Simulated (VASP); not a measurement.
LiGa: single point with LDA

LiGa:

```
Li Ga
1.0
     0.00000    3.08450    3.08450
     3.08450    0.00000    3.08450
     3.08450    3.08450    0.00000
Li Ga
2 2
Direct
  0.49676 0.50324 0.50324
  0.75000 0.75000 0.75000
  0.00000 0.00000 0.00000
  0.25000 0.25000 0.25000
```

```yaml
Program: VASP 6.6.1
Task: single point
Functional: LDA
Potentials_or_basis: VASP PAW LDA potentials, release 64 (Li_sv, Ga_d)
Cutoff: 520 eV
k_mesh: 7 × 7 × 7
Occupations: gaussian, width 0.1 eV
Spin: no spin polarisation
Dipole_correction: no
Further_INCAR_settings: ALGO = Normal; EDIFF = 1e-06; NBANDS = 24
```

* Largest force: 0.042 eV/Å
* Band gap on the k mesh: zero (bands 16 and 17 overlap by 0.57 eV)

Forces in eV/Å, atoms in the order of the input:
```
Li  -0.042  0.000  0.000
Li   0.018  0.000  0.000
Ga   0.003  0.000  0.000
Ga   0.022  0.000  0.000
```

Levels at points of the mesh, in eV from the Fermi level:
```csv
k point,band 13,band 14,band 15,band 16,band 17,band 18,band 19,band 20
"(0.00, 0.00, 0.00)",-10.53,0.49,0.49,0.50,0.50,0.99,1.01,1.03
```

Wall time 60 s on 1 thread of AMD EPYC 7R13 Processor (Zen 3), on a shared host, peak memory 0.17 GiB.
